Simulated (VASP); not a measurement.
# Zr2SiC2 (I4/mmm) in VASP: single point with PBE

Aim: the single point of Zr2SiC2 with PBE.

Everything below comes from runs of VASP 6.6.1. Logs are shortened: lines on timing, memory, paths and dates and some standing lists are left out, and cuts for length are marked.

### Step 1. The cell of the first run

It takes space group I4/mmm (No. 139, tetragonal). Conventional cell: a = 4.028 Å, b = 4.028 Å, c = 10.135 Å, α = 90.00°, β = 90.00°, γ = 90.00°. Zr (site symmetry 4mm) has 4 C at 2.18 Å within 2.9 Å. Si (site symmetry 4/mmm) has 8 C at 3.24 Å and 10 Zr at 3.31 to 3.38 Å and 4 Si at 4.03 Å within 4.3 Å. Within 2.9 Å of C (site symmetry -4m2) lie 4 Zr at 2.18 Å and 4 C at 2.85 Å.

The cell was generated, and may not be a known phase.

### Step 2. Single point, PBE, collinear spin

The input, INCAR:

```
SYSTEM = Zr2SiC2
ALGO = Normal
EDIFF = 1E-6
ENCUT = 600
GGA = PE
GGA_COMPAT = .False.
ISIF = 2
ISMEAR = 0
ISPIN = 2
LASPH = .True.
LCHARG = .False.
LMAXMIX = 4
LORBIT = 11
LREAL = .False.
LWAVE = .False.
MAGMOM = 1 1 0 0 0
NBANDS = 30
NELM = 200
PREC = Accurate
SIGMA = 0.1
```

The input, KPOINTS:

```
k-points
0
Gamma
  6 6 6
  0 0 0
```

The input, POSCAR:

```
Zr2SiC2
1.0
   -2.0141764808      2.0141764808      5.0672615560
    2.0141764808     -2.0141764808      5.0672615560
    2.0141764808      2.0141764808     -5.0672615560
Zr Si C
2 1 2
Direct
    0.6668738002      0.6668738002      0.0000000000
    0.3331261998      0.3331261998      0.0000000000
    0.0000000000      0.0000000000      0.0000000000
    0.2500000000      0.7500000000      0.5000000000
    0.7500000000      0.2500000000      0.5000000000
```

Potentials or basis: VASP PAW PBE potentials, release 64 (Zr_sv, Si, C).

On the command line:

```bash
cat potpaw_PBE.64/Zr_sv/POTCAR potpaw_PBE.64/Si/POTCAR potpaw_PBE.64/C/POTCAR > POTCAR
mpirun -np 1 vasp_std > vasp.out
```

OUTCAR:

```text
SYSTEM = Zr2SiC2
   EDIFF = 1E-6
   ENCUT = 600
   GGA = PE
   ISIF = 2
   ISMEAR = 0
   ISPIN = 2
   LASPH = .True.
   LORBIT = 11
   LREAL = .False.
   NELM = 200
   PREC = Accurate

 ion  position               nearest neighbor table
   1  0.667  0.667  0.000-   4 2.18   5 2.18   4 2.18   5 2.18   2 3.31   2 3.31   2 3.31   2 3.31
                             3 3.31   3 3.31   3 3.31   3 3.31   3 3.38   2 3.38
   2  0.333  0.333  0.000-   4 2.18   5 2.18   4 2.18   5 2.18   1 3.31   1 3.31   1 3.31   1 3.31
                             3 3.31   3 3.31   3 3.31   3 3.31   3 3.38   1 3.38
   3  0.000  0.000  0.000-   1 3.31   1 3.31   1 3.31   2 3.31   1 3.31   2 3.31   2 3.31   2 3.31
                             1 3.38   2 3.38
   4  0.250  0.750  0.500-   2 2.18   1 2.18   2 2.18   1 2.18
   5  0.750  0.250  0.500-   2 2.18   1 2.18   2 2.18   1 2.18

  LATTYP: Found a body centered tetragonal cell.
 ALAT       =     4.0283529616
 C/A-ratio  =     2.5157981956

  Lattice vectors:

 A1 = (  -2.0141764808,   2.0141764808,   5.0672615560)
 A2 = (   2.0141764808,  -2.0141764808,   5.0672615560)
 A3 = (   2.0141764808,   2.0141764808,  -5.0672615560)

Analysis of symmetry for initial positions (statically):
=====================================================================
 Subroutine PRICEL returns:
 Original cell was already a primitive cell.

 Routine SETGRP: Setting up the symmetry group for a
 body centered tetragonal supercell.

 Subroutine GETGRP returns: Found 16 space group operations
 (whereof 16 operations were pure point group operations)
 out of a pool of 16 trial point group operations.

The static configuration has the point symmetry D_4h.

Analysis of symmetry for dynamics (positions and initial velocities):
=====================================================================
 Subroutine PRICEL returns:
 Original cell was already a primitive cell.

 Routine SETGRP: Setting up the symmetry group for a
 body centered tetragonal supercell.

 Subroutine GETGRP returns: Found 16 space group operations
 (whereof 16 operations were pure point group operations)
 out of a pool of 16 trial point group operations.

The dynamic configuration has the point symmetry D_4h.

Analysis of structural, dynamic, and magnetic symmetry:
=====================================================================
 Subroutine PRICEL returns:
 Original cell was already a primitive cell.

 Routine SETGRP: Setting up the symmetry group for a
 body centered tetragonal supercell.

 Subroutine GETGRP returns: Found 16 space group operations
 (whereof 16 operations were pure point group operations)
 out of a pool of 16 trial point group operations.

The overall configuration has the point symmetry D_4h.

 Subroutine INISYM returns: Found 16 space group operations
 (whereof 16 operations are pure point group operations),
 and found     1 'primitive' translations

----------------------------------------------------------------------------------------

                                     Primitive cell

  volume of cell :      82.2296

  direct lattice vectors                    reciprocal lattice vectors
    -2.014176481  2.014176481  5.067261556     0.000000000  0.248240412  0.098672625
     2.014176481 -2.014176481  5.067261556     0.248240412  0.000000000  0.098672625
     2.014176481  2.014176481 -5.067261556     0.248240412  0.248240412  0.000000000

  length of vectors
     5.812998664  5.812998664  5.812998664     0.267132157  0.267132157  0.351064958

  position of ions in fractional coordinates (direct lattice)
     0.666873800  0.666873800  0.000000000
     0.333126200  0.333126200  0.000000000
     0.000000000  0.000000000  0.000000000
     0.250000000  0.750000000  0.500000000
     0.750000000  0.250000000  0.500000000

  ion indices of the primitive-cell ions
   primitive index   ion index
                 1           1
                 2           2
                 3           3
                 4           4
                 5           5

----------------------------------------------------------------------------------------

 KPOINTS: k-points

Automatic generation of k-mesh.
 Grid dimensions read from file:
 generate k-points for:    6    6    6

[... 43 lines left out ...]
 -0.166667 -0.333333  0.166667      8.000000
 [... further k-points ...]
   k-points           NKPTS =     30   k-points in BZ     NKDIM =     30   number of bands    NBANDS=     30
   number of dos      NEDOS =    301   number of ions     NIONS =      5
   total plane-waves  NPLWV = 110592
   dimension x,y,z NGX =    48 NGY =   48 NGZ =   48
   dimension x,y,z NGXF=    96 NGYF=   96 NGZF=   96
   ions per type =               2   1   2
   NGX,Y,Z   is equivalent  to a cutoff of  13.73, 13.73, 13.73 a.u.
   NGXF,Y,Z  is equivalent  to a cutoff of  27.46, 27.46, 27.46 a.u.
 SYSTEM =  Zr2SiC2
   PREC   = accura    normal or accurate (medium, high low for compatibility)
   ISTART =      0    job   : 0-new  1-cont  2-samecut
   ICHARG =      2    charge: 1-file 2-atom 10-const
   ISPIN  =      2    spin polarized calculation?
   LNONCOLLINEAR =      F non collinear calculations
   LSORBIT =      F    spin-orbit coupling
   LASPH  =      T    aspherical Exc in radial PAW
   ENCUT  =  600.0 eV  44.10 Ry    6.64 a.u.  11.61 11.61 11.61*2*pi/ulx,y,z
   NELM   =    200;   NELMIN=  2; NELMDL= -5     # of ELM steps
   EDIFF  = 0.1E-05   stopping-criterion for ELM
   LREAL  =      F    real-space projection
   EDIFFG = 0.1E-04   stopping-criterion for IOM
   NSW    =      0    number of steps for IOM
   IBRION =     -1    ionic relax: 0-MD 1-quasi-New 2-CG
   NFREE  =      0    steps in history (QN), initial steepest desc. (CG)
   ISIF   =      2    stress and relaxation
   ISYM   =      2    0-nonsym 1-usesym 2-fastsym
   POTIM  = 0.5000    time-step for ionic-motion
   TEBEG  =    0.0;   TEEND  =   0.0 temperature during run
   PSTRESS=    0.0 pullay stress
   NELECT =      36.0000    total number of electrons
   NUPDOWN=      -1.0000    fix difference up-down
   EMIN   =  10.00;   EMAX   =-10.00  energy-range for DOS
   EFERMI =   0.00;   METHOD = LEGACY
   ISMEAR =     0;   SIGMA  =   0.10  broadening in eV -4-tet -1-fermi 0-gaus
   EFERMI_NEDOS =   21; number of points for ismear=-14 and -15
   IALGO  =     38    algorithm
   IMIX   =      4    mixing-type and parameters
     AMIX     =   0.40;   BMIX     =  1.00
     AMIX_MAG =   1.60;   BMIX_MAG =  1.00
  volume/ion in A,a.u.               =      16.45       110.98
  Fermi-wavevector in a.u.,A,eV,Ry     =   1.243081  2.349083 21.024419  1.545251
  Thomas-Fermi vector in A             =   2.377408
   LORBIT       =     11    0 simple, 1 ext, 2 COOP (PROOUT), +10 PAW based schemes
   GGA     = PE    functional components
   LHFCALC =     F    Hartree Fock is set to
   AEXX    =    0.0000 exact exchange contribution
   IVDW    =     0    specifies the selected vdW correction
   LEPSILON=     F    determine dielectric tensor
   LRPA    =     F    only Hartree local field effects (RPA)
 spin polarized calculation
 Gauss-broadening in eV      SIGMA  =   0.10
  energy-cutoff  :      600.00
  volume of cell :       82.23
 maximum number of plane-waves:      2772
 NGX is ok and might be reduce to    48

 number of electron      36.0000000 magnetization      -0.0000519

 number of electron      36.0000000 magnetization       0.0000216

 Free energy of the ion-electron system (eV)
  ---------------------------------------------------
  ext. energy  EPLUGINS =         0.00000000
  ---------------------------------------------------
  free energy    TOTEN  =       -39.61638559 eV

  energy without entropy =      -39.59883242  energy(sigma->0) =      -39.60760900

 E-fermi :   7.4488     XC(G=0): -10.7833

 val. band max:        7.4371994227   @ k =  -0.3333   0.3333   0.1667
 cond. band min:       7.4751227884   @ k =  -0.1667   0.1667   0.1667
 fundamental gap:      0.0379233657
 Fermi energy:         7.4488071881

 spin component 1

 k-point     1 :       0.0000    0.0000    0.0000
  band No.  band energies     occupation
      1     -41.0227      1.00000
      2     -40.9316      1.00000
      3     -19.3605      1.00000
      4     -19.2407      1.00000
      5     -19.2407      1.00000
      6     -18.9861      1.00000
[... 781 lines left out ...]
     29      13.2587      0.00000
     30      15.0914      0.00000

 [... further k-points ...]

 spin component 2

 k-point     1 :       0.0000    0.0000    0.0000
  band No.  band energies     occupation
      1     -41.0227      1.00000
      2     -40.9316      1.00000
      3     -19.3605      1.00000
      4     -19.2407      1.00000
      5     -19.2407      1.00000
      6     -18.9861      1.00000
[... 781 lines left out ...]
     29      13.2587      0.00000
     30      15.0915      0.00000

 [... further k-points ...]

------------------------ aborting loop because EDIFF is reached ----------------------------------------

  FORCE on cell =-STRESS in cart. coord.  units (eV):
  Direction    XX          YY          ZZ          XY          YZ          ZX
  --------------------------------------------------------------------------------------
  -------------------------------------------------------------------------------------
  Total       -0.0413836     -0.0413836      0.2066696      0.0000000     -0.0000000      0.0000000
  in kB       -0.8063266     -0.8063266      4.0267893      0.0000000     -0.0000000      0.0000000
  external PRESSURE =       0.8047120 kB  Pullay stress =       0.0000000 kB

 VOLUME and BASIS-vectors are now :
 -----------------------------------------------------------------------------
  energy-cutoff  :      600.00
  volume of cell :       82.23
      direct lattice vectors                 reciprocal lattice vectors
    -2.014176481  2.014176481  5.067261556     0.000000000  0.248240412  0.098672625
     2.014176481 -2.014176481  5.067261556     0.248240412  0.000000000  0.098672625
     2.014176481  2.014176481 -5.067261556     0.248240412  0.248240412  0.000000000

 POSITION                                       TOTAL-FORCE (eV/Angst)
 -----------------------------------------------------------------------------------
      0.00000      0.00000      6.75845         0.000000      0.000000     -0.048382
      0.00000      0.00000      3.37608        -0.000000     -0.000000      0.048382
      0.00000      0.00000      0.00000        -0.000000     -0.000000      0.000000
      2.01418      0.00000      2.53363        -0.000000     -0.000000      0.000000
      0.00000      2.01418      2.53363        -0.000000     -0.000000      0.000000
 -----------------------------------------------------------------------------------
    total drift:                               -0.000000     -0.000000      0.000000

  FREE ENERGIE OF THE ION-ELECTRON SYSTEM (eV)
  ---------------------------------------------------
  free  energy   TOTEN  =       -39.6163855932 eV

  energy  without entropy=      -39.5988324161  energy(sigma->0) =      -39.60760900

 total charge

# of ion       s       p       d       tot
------------------------------------------
    1        2.189   6.003   1.758   9.951
    2        2.189   6.003   1.758   9.951
    3        0.892   0.617   0.000   1.508
    4        0.930   1.451   0.000   2.381
    5        0.930   1.451   0.000   2.381
--------------------------------------------------
tot          7.130  15.526   3.517  26.173

 magnetization (x)

# of ion       s       p       d       tot
------------------------------------------
    1        0.000   0.000   0.000   0.000
    2        0.000   0.000   0.000   0.000
    3        0.000   0.000   0.000   0.000
    4        0.000   0.000   0.000   0.000
    5        0.000   0.000   0.000   0.000
--------------------------------------------------
tot          0.000   0.000   0.000   0.000
```

Run time: 5.1 min. Hardware: 1 thread of Intel Xeon 8481C, shared host; peak memory 0.49 GiB.

Results:

```yaml
Free_energy: -39.6164 eV
Pressure: 0.1 GPa
Largest_force: 0.048 eV/Å
Band_gap_on_the_k_mesh: zero (filled and empty bands overlap)
Net_moment: 0.00 μB per cell
Valence_electrons_inside_the_program's_atomic_spheres: Zr 9.95; Si 1.51; C 2.38
```

Forces in eV/Å, atoms in the order of the input:
```
Zr   0.000  0.000 -0.048
Zr   0.000  0.000  0.048
Si   0.000  0.000  0.000
C    0.000  0.000  0.000
C    0.000  0.000  0.000
```

The gap in the log of VASP goes by the Fermi energy; the results here count the filled bands.